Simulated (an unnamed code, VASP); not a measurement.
**One calculation of Cs, two programs**

```xyz
2
Lattice="5.7287 0.0000 0.0000 -2.8644 4.9612 0.0000 0.0000 0.0000 9.4314" Properties=species:S:1:pos:R:3 pbc="T T T"
Cs    0.0000    3.3075    2.3578
Cs    2.8644    1.6537    7.0735
```

Alike in both runs: task single point; functional r2SCAN; k mesh 8 × 8 × 4; occupations fermi-dirac, width 0.1 eV; no spin polarisation.

|  | VASP | unnamed code |
| --- | --- | --- |
| version | VASP 6.6.1 | unnamed code |
| potentials or method | VASP PAW PBE potentials, release 64 (Cs_sv) | plane waves (500 eV) with PAW, scalar-relativistic |
| plane-wave cutoff (eV) | 520 | 500 |
| valence electrons in the cell | 18 | 18 |

```tsv
	VASP	unnamed code	unnamed code less VASP
pressure (GPa)	-0.1	-0.1	0.00
```

VASP's potentials were made for PBE, not for r2SCAN. With one functional, cell and mesh, what is left measures potentials, basis and numerics.

Neither program's run includes spin-orbit coupling.

Run times:

- unnamed code: 26 s of wall time on 1 thread of an Intel Xeon Platinum 8259CL (Skylake/Cascade Lake), started by `dft run input.yaml --threads 1 --pin off --max-ram 3584MiB --backend cpu --events-out ev --progress --plain --runs-dir out`.

Each run was timed once on a shared host, so it is rough. A time includes anything else that the run computed. The unnamed code was a development build. These times show the scale of the cost.
